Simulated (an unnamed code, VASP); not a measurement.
**One calculation of AlN, two programs**

Contents of INCAR:

```
SYSTEM = AlN
PREC = Accurate ; ENCUT = 520
EDIFF = 1E-7 ; ISMEAR = 0
SIGMA = 0.05 ; LREAL = .FALSE.
LASPH = .TRUE. ; NELM = 100
ALGO = Normal ; ISIF = 2
LWAVE = .FALSE. ; LCHARG = .FALSE.
GGA = CA ; NBANDS = 26
```

Contents of KPOINTS:

```
regular mesh
0
G
  8 6 4
  0 0 0
```

POSCAR

```
AlN
1.0
   -1.6378403119      2.8368226349      0.0000000000
    0.0000000000      0.0000000000      4.1006264518
    4.9135209358      2.8368226349      0.0000000000
Al N
4 4
Direct
    0.6689873537      0.7500000000      0.1725228135
    1.0000000000      0.7500000000      0.6666666667
    0.0000000000      0.2500000000      0.3333333333
    0.5000000000      0.2500000000      0.8333333333
    0.5000000000      0.2500000000      0.1666666667
    1.0000000000      0.2500000000      0.6666666667
    0.0000000000      0.7500000000      0.3333333333
    0.5000000000      0.7500000000      0.8333333333
```

Input for the unnamed code:

```yaml
crystal:
  lattice:
    - [-1.6378403119, 2.8368226349, 0.0]
    - [0.0, 0.0, 4.1006264518]
    - [4.9135209358, 2.8368226349, 0.0]
  atoms:
    - { symbol: Al, position: [0.6689873537, 0.75, 0.1725228135] }
    - { symbol: Al, position: [1.0, 0.75, 0.6666666667] }
    - { symbol: Al, position: [0.0, 0.25, 0.3333333333] }
    - { symbol: Al, position: [0.5, 0.25, 0.8333333333] }
    - { symbol: "N", position: [0.5, 0.25, 0.1666666667] }
    - { symbol: "N", position: [1.0, 0.25, 0.6666666667] }
    - { symbol: "N", position: [0.0, 0.75, 0.3333333333] }
    - { symbol: "N", position: [0.5, 0.75, 0.8333333333] }
basis:
  ecutwfc: 420
kpoints:
  mp_grid: { grid: [8, 6, 4] }
hamiltonian:
  xc: lda
  pseudopotentials: { kind: paw, paw: { folder: soft_1 } }
scf:
  occupations: { method: gaussian, width: 0.05 }
output:
  forces: true
  stress: true
  eigenvalues: true
  write_density: true
  write_potential: true
  elf: true
  volumetric_format: npy
```

Alike in both runs: task single point; functional LDA; k mesh 8 × 6 × 4; occupations gaussian, width 0.05 eV; no spin polarisation.

|  | VASP | unnamed code |
| --- | --- | --- |
| version | VASP 6.6.1 | unnamed code |
| potentials or method | VASP PAW LDA potentials, release 64 (Al, N), cutoff 520 eV | scalar-relativistic, plane waves, PAW |
| valence electrons in the cell | 32 | 32 |

|  | VASP | unnamed code | unnamed code less VASP |
| --- | --- | --- | --- |
| gap on the k mesh at the Fermi level (eV) | 3.25 | 3.25 | -0.004 |
| least direct gap on the mesh (eV) | 3.25 | 3.25 | -0.004 |
| pressure (GPa) | 18.5 | 17.6 | -0.88 |
| traceless stress, the component that is largest in VASP (GPa) | 36.50 | 35.92 | -0.584 |
| rms of the force components (eV/Å) | 6.326 | 6.253 | -0.0728 |

LDA's correlation is that of Perdew and Zunger in VASP and of Perdew and Wang (1992) in the unnamed code. Atom by atom the forces differ by 0.074 eV/Å (rms over components).

Run times:

- unnamed code: 15 s of wall time on 2 threads of an Arm Neoverse N1, started by `dft run input.yaml --threads 2 --pin off --max-ram 4096MiB --backend cpu --events-out ev --progress --plain --runs-dir out`.

Each run was timed once on a host shared with other jobs, which can slow it. A run may also have computed things that aren't shown. The unnamed code was a development build. These times show the scale of the cost.
